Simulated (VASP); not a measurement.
# CdTe (F-43m) in VASP: vibrations by perturbation theory with PBE

Aim: the vibrations by perturbation theory of CdTe with PBE.

Program: VASP 6.6.1. These are calculated values, not measurements. Logs are shortened: lines on timing, memory, paths and dates and some standing lists are left out, and cuts for length are marked.

## (1) The cell of the first run

Symmetry: F-43m, No. 216, cubic system. Conventional cell: a = 6.617 Å, b = 6.617 Å, c = 6.617 Å, α = 90.00°, β = 90.00°, γ = 90.00°. Cd (site symmetry -43m) has 4 Te at 2.87 Å within 3.8 Å. Te (site symmetry -43m) has 4 Cd at 2.87 Å within 3.8 Å.

## (2) Vibrations by perturbation theory, PBE

The input, INCAR:

```
ALGO = Normal
EDIFF = 1E-8
ENCUT = 520
GGA = PE
IBRION = 8
ISIF = 2
ISMEAR = 0
KPAR = 2
LASPH = True
LCHARG = True
LREAL = False
LWAVE = False
NBANDS = 26
NELM = 80
NSW = 1
PREC = Accurate
SIGMA = 0.05
```

The input, KPOINTS:

```
k-points
0
Gamma
  8 8 6
```

The input, POSCAR:

```
CdTe
1.0
    0.0000000000     -3.3086866980     -3.3086866980
    0.0000000000      3.3086866980     -3.3086866980
    6.6173733960      0.0000000000      0.0000000000
Cd Te
2 2
Direct
    0.5000000000      0.5000000000      0.5000000000
    0.0000000000      0.0000000000      0.0000000000
    1.0000000000      0.5000000000      0.2500000000
    0.5000000000      0.0000000000      0.7500000000
```

Potentials or basis: VASP PAW PBE potentials, release 64 (Cd, Te).

Launch:

```
cat potpaw_PBE.64/Cd/POTCAR potpaw_PBE.64/Te/POTCAR > POTCAR
mpirun -np 2 vasp_std > vasp.out
```

OUTCAR:

```text
EDIFF = 1E-8
   ENCUT = 520
   GGA = PE
   IBRION = 8
   ISIF = 2
   ISMEAR = 0
   LASPH = True
   LREAL = False
   NELM = 80
   NSW = 1
   PREC = Accurate

 ion  position               nearest neighbor table
   1  0.500  0.500  0.500-   3 2.87   4 2.87   4 2.87   3 2.87
   2  0.000  0.000  0.000-   3 2.87   4 2.87   3 2.87   4 2.87
   3  0.000  0.500  0.250-   1 2.87   2 2.87   2 2.87   1 2.87
   4  0.500  0.000  0.750-   1 2.87   2 2.87   1 2.87   2 2.87

  LATTYP: Found a simple tetragonal cell.
 ALAT       =     4.6791896020
 C/A-ratio  =     1.4142135624

  Lattice vectors:

 A1 = (   0.0000000000,  -3.3086866980,  -3.3086866980)
 A2 = (   0.0000000000,   3.3086866980,  -3.3086866980)
 A3 = (   6.6173733960,   0.0000000000,   0.0000000000)

Analysis of symmetry for initial positions (statically):
=====================================================================
 Subroutine PRICEL returns following result:

  LATTYP: Found a face centered cubic cell.
 ALAT       =     6.6173733960

  Lattice vectors:

 A1 = (  -3.3086866980,   0.0000000000,   3.3086866980)
 A2 = (  -3.3086866980,  -3.3086866980,   0.0000000000)
 A3 = (  -0.0000000000,  -3.3086866980,   3.3086866980)

   2 primitive cells build up your supercell.

 Routine SETGRP: Setting up the symmetry group for a
 simple tetragonal supercell.

 Subroutine GETGRP returns: Found  8 space group operations
 (whereof  8 operations were pure point group operations)
 out of a pool of 16 trial point group operations.

The static configuration has the point symmetry D_2d.

Analysis of symmetry for dynamics (positions and initial velocities):
=====================================================================
 Subroutine PRICEL returns following result:

  LATTYP: Found a face centered cubic cell.
 ALAT       =     6.6173733960

  Lattice vectors:

 A1 = (  -3.3086866980,   0.0000000000,   3.3086866980)
 A2 = (  -3.3086866980,  -3.3086866980,   0.0000000000)
 A3 = (  -0.0000000000,  -3.3086866980,   3.3086866980)

   2 primitive cells build up your supercell.

 Routine SETGRP: Setting up the symmetry group for a
 simple tetragonal supercell.

 Subroutine GETGRP returns: Found  8 space group operations
 (whereof  8 operations were pure point group operations)
 out of a pool of 16 trial point group operations.

The dynamic configuration has the point symmetry D_2d.

 Subroutine INISYM returns: Found  8 space group operations
 (whereof  8 operations are pure point group operations),
 and found     2 'primitive' translations

----------------------------------------------------------------------------------------

                                     Primitive cell

  volume of cell :      72.4431

  direct lattice vectors                    reciprocal lattice vectors
    -3.308686698  0.000000000  3.308686698    -0.151117360  0.151117360  0.151117360
    -3.308686698 -3.308686698  0.000000000    -0.151117360 -0.151117360 -0.151117360
    -0.000000000 -3.308686698  3.308686698     0.151117360 -0.151117360  0.151117360

  length of vectors
     4.679189602  4.679189602  4.679189602     0.261742946  0.261742946  0.261742946

  position of ions in fractional coordinates (direct lattice)
     0.000000000  0.000000000  0.000000000
     0.750000000  0.750000000  0.750000000

  ion indices of the primitive-cell ions
   primitive index   ion index
                 1           1
                 2           3

----------------------------------------------------------------------------------------

 KPOINTS: k-points

Automatic generation of k-mesh.
 Grid dimensions read from file:
 generate k-points for:    8    8    6

 Generating k-lattice:

  Cartesian coordinates                     Fractional coordinates (reciprocal lattice)
     0.000000000 -0.018889670 -0.018889670     0.125000000  0.000000000  0.000000000
     0.000000000  0.018889670 -0.018889670     0.000000000  0.125000000  0.000000000
[... 75 lines left out ...]
   IALGO  =     38    algorithm
   IMIX   =      4    mixing-type and parameters
     AMIX     =   0.40;   BMIX     =  1.00
     AMIX_MAG =   1.60;   BMIX_MAG =  1.00
  volume/ion in A,a.u.               =      36.22       244.44
  Fermi-wavevector in a.u.,A,eV,Ry     =   1.029201  1.944907 14.412023  1.059254
  Thomas-Fermi vector in A             =   2.163236
   LORBIT       =      0    0 simple, 1 ext, 2 COOP (PROOUT), +10 PAW based schemes
   GGA     = PE    functional components
   LHFCALC =     F    Hartree Fock is set to
   AEXX    =    0.0000 exact exchange contribution
   IVDW    =     0    specifies the selected vdW correction
   LEPSILON=     F    determine dielectric tensor
   LRPA    =     F    only Hartree local field effects (RPA)
 non-spin polarized calculation
 Gauss-broadening in eV      SIGMA  =   0.05
  energy-cutoff  :      520.00
  volume of cell :      144.89
 maximum number of plane-waves:      3937
 NGX is ok and might be reduce to    36

--------------------------------------- Ionic step        1  -------------------------------------------

 number of electron      36.0000018 magnetization

 Free energy of the ion-electron system (eV)
  ---------------------------------------------------
  ext. energy  EPLUGINS =         0.00000000
  ---------------------------------------------------
  free energy    TOTEN  =        -9.62522206 eV

  energy without entropy =       -9.62522206  energy(sigma->0) =       -9.62522206

 E-fermi :   2.0188     XC(G=0):  -8.3106

 val. band max:        1.8002341080   @ k =   0.0000   0.0000   0.0000
 cond. band min:       2.3842874578   @ k =   0.0000   0.0000   0.0000
 fundamental gap:      0.5840533498
 Fermi energy:         2.0188208176

 k-point     1 :       0.0000    0.0000    0.0000
  band No.  band energies     occupation
      1      -9.0356      2.00000
      2      -8.5919      2.00000
      3      -6.2901      2.00000
      4      -6.2901      2.00000
      5      -6.2901      2.00000
      6      -6.1556      2.00000
[... 685 lines left out ...]
     25       8.2977      0.00000
     26       8.2977      0.00000

 [... further k-points ...]

------------------------ aborting loop because EDIFF is reached ----------------------------------------

  FORCE on cell =-STRESS in cart. coord.  units (eV):
  Direction    XX          YY          ZZ          XY          YZ          ZX
  --------------------------------------------------------------------------------------
  -------------------------------------------------------------------------------------
  Total        0.1033867      0.1099291      0.1099291      0.0000000      0.0000000     -0.0000000
  in kB        1.1432685      1.2156160      1.2156160      0.0000000      0.0000000     -0.0000000
  external PRESSURE =       1.1915002 kB  Pullay stress =       0.0000000 kB

 VOLUME and BASIS-vectors are now :
 -----------------------------------------------------------------------------
  energy-cutoff  :      520.00
  volume of cell :      144.89
      direct lattice vectors                 reciprocal lattice vectors
     0.000000000 -3.308686698 -3.308686698     0.000000000 -0.151117360 -0.151117360
     0.000000000  3.308686698 -3.308686698     0.000000000  0.151117360 -0.151117360
     6.617373396  0.000000000  0.000000000     0.151117360  0.000000000  0.000000000

 POSITION                                       TOTAL-FORCE (eV/Angst)
 -----------------------------------------------------------------------------------
      3.30869      0.00000     -3.30869         0.000000     -0.000000     -0.000000
      0.00000      0.00000      0.00000        -0.000000      0.000000      0.000000
      1.65434      1.65434     -1.65434        -0.000000     -0.000000     -0.000000
      4.96303     -1.65434     -1.65434        -0.000000     -0.000000     -0.000000
 -----------------------------------------------------------------------------------
    total drift:                                0.000000      0.000000     -0.000000

  FREE ENERGIE OF THE ION-ELECTRON SYSTEM (eV)
  ---------------------------------------------------
  free  energy   TOTEN  =        -9.6252220557 eV

  energy  without entropy=       -9.6252220557  energy(sigma->0) =       -9.62522206

[... ionic steps 2 to 9 ...]

--------------------------------------- Ionic step       10  -------------------------------------------

------------------------ aborting loop because EDIFF is reached ----------------------------------------

--------------------------------------- Ionic step       11  -------------------------------------------

 Free energy of the ion-electron system (eV)
  ---------------------------------------------------
  ---------------------------------------------------
  free energy    TOTEN  =        -0.05062994 eV

  energy without entropy =       -0.05062994

------------------------ aborting loop because EDIFF is reached ----------------------------------------

 INTERNAL STRAIN TENSOR  FOR ION    3  DIRECTION 2   (eV/Angst):
 -----------------------------------------------------------------------------
    -0.00052  0.00000  3.99522
     0.00000 -0.00464  0.00000
     5.01915  0.00000  0.01086

 INTERNAL STRAIN TENSOR FOR ION    4 for displacements in x,y,z  (eV/Angst):
          X           Y           Z          XY          YZ          ZX
  --------------------------------------------------------------------------------
  x     0.00000     0.00000     0.00000     0.00000     4.65870     0.00000
  y     0.00000     0.00000     0.00000     0.00000     0.00000     3.99522
  z     0.00000     0.00000     0.00000     5.01915     0.00000     0.00000

 SECOND DERIVATIVES (NOT SYMMETRIZED)
 ------------------------------------
               1X          1Y          1Z          2X          2Y          2Z          3X          3Y          3Z          4X          4Y          4Z
  1X    -5.081876    0.000000    0.000000    1.241665   -0.000000   -0.000000    1.920105    0.000000    0.000000    1.920105    0.000000    0.000000
  1Y     0.000000   -3.538967    0.000000    0.000000   -0.293862    0.000000    0.000000    1.916415    1.846343    0.000000    1.916415   -1.846343
  1Z     0.000000    0.000000   -3.538967    0.000000    0.000000   -0.293862    0.000000    1.846343    1.916415    0.000000   -1.846343    1.916415
  2X     1.241665   -0.000000   -0.000000   -5.081876    0.000000    0.000000    1.920105    0.000000    0.000000    1.920105    0.000000    0.000000
  2Y     0.000000   -0.293862    0.000000    0.000000   -3.538967    0.000000    0.000000    1.916415   -1.846343    0.000000    1.916415    1.846343
  2Z     0.000000    0.000000   -0.293862    0.000000    0.000000   -3.538967    0.000000   -1.846343    1.916415    0.000000    1.846343    1.916415
  3X     1.896581   -0.000000   -0.000000    1.896581   -0.000000   -0.000000   -5.297718   -0.000000   -0.000000    1.504556   -0.000000   -0.000000
  3Y     0.000000    1.900805    1.845317    0.000000    1.900805   -1.845317    0.000000   -4.745112    0.000000    0.000000    0.943502    0.000000
  3Z     0.000000    1.845317    1.900805    0.000000   -1.845317    1.900805    0.000000    0.000000   -4.745112    0.000000    0.000000    0.943502
  4X     1.896581   -0.000000   -0.000000    1.896581   -0.000000   -0.000000    1.504556   -0.000000   -0.000000   -5.297718   -0.000000   -0.000000
  4Y     0.000000    1.900805   -1.845317    0.000000    1.900805    1.845317    0.000000    0.943502    0.000000    0.000000   -4.745112    0.000000
  4Z     0.000000   -1.845317    1.900805    0.000000    1.845317    1.900805    0.000000    0.000000    0.943502    0.000000    0.000000   -4.745112

 Eigenvectors and eigenvalues of the dynamical matrix
 ----------------------------------------------------

   1 f  =    4.092662 THz    25.714953 2PiTHz  136.516504 cm-1    16.925882 meV
             X         Y         Z           dx          dy          dz
      3.308687  0.000000 -3.308687    -0.000000   -0.000009   -0.433881
      0.000000  0.000000  0.000000    -0.000000    0.000009    0.433881
      1.654343  1.654343 -1.654343    -0.000000    0.558344    0.000012
      4.963030 -1.654343 -1.654343     0.000000   -0.558344   -0.000012
[... 71 lines left out ...]
  12 f/i=    0.012148 THz     0.076330 2PiTHz    0.405223 cm-1     0.050241 meV
             X         Y         Z           dx          dy          dz
      3.308687  0.000000 -3.308687     0.482333    0.000000    0.000000
      0.000000  0.000000  0.000000     0.482333    0.000000    0.000000
      1.654343  1.654343 -1.654343     0.517064    0.000000    0.000000
      4.963030 -1.654343 -1.654343     0.517064    0.000000    0.000000

--------------------------------------------------------------------------------------------------------

 ELASTIC MODULI CONTR FROM IONIC RELAXATION (kBar)
 Direction    XX          YY          ZZ          XY          YZ          ZX
 --------------------------------------------------------------------------------
 XX           0.0000      0.0000      0.0000      0.0000      0.0000      0.0000
 YY           0.0000      0.0000      0.0000      0.0000      0.0000      0.0000
 ZZ           0.0000      0.0000      0.0000      0.0000      0.0000      0.0000
 XY           0.0000      0.0000      0.0000   -134.5523      0.0000     -0.0000
 YZ           0.0000      0.0000      0.0000      0.0000   -125.5593     -0.0000
 ZX           0.0000      0.0000      0.0000      0.0000     -0.0000   -108.5411
 --------------------------------------------------------------------------------
```

Run time: 25 min. Hardware: 2 MPI ranks of Intel Xeon Platinum 8259CL at 2.50GHz (Skylake/Cascade Lake), shared host; peak memory 0.95 GiB.

What came out:

```yaml
Highest_phonon_frequency_at_Γ_LO-TO_splitting_left_out: 137 cm⁻¹
```

Phonon frequencies in cm⁻¹ (negative: imaginary):
| q point | frequencies |
| --- | --- |
| (0.000, 0.000, 0.000) | 0 0 0 37 37 120 124 132 132 132 137 137 |

Caveat: spin-orbit coupling is left out, which moves the levels of the heavy elements.
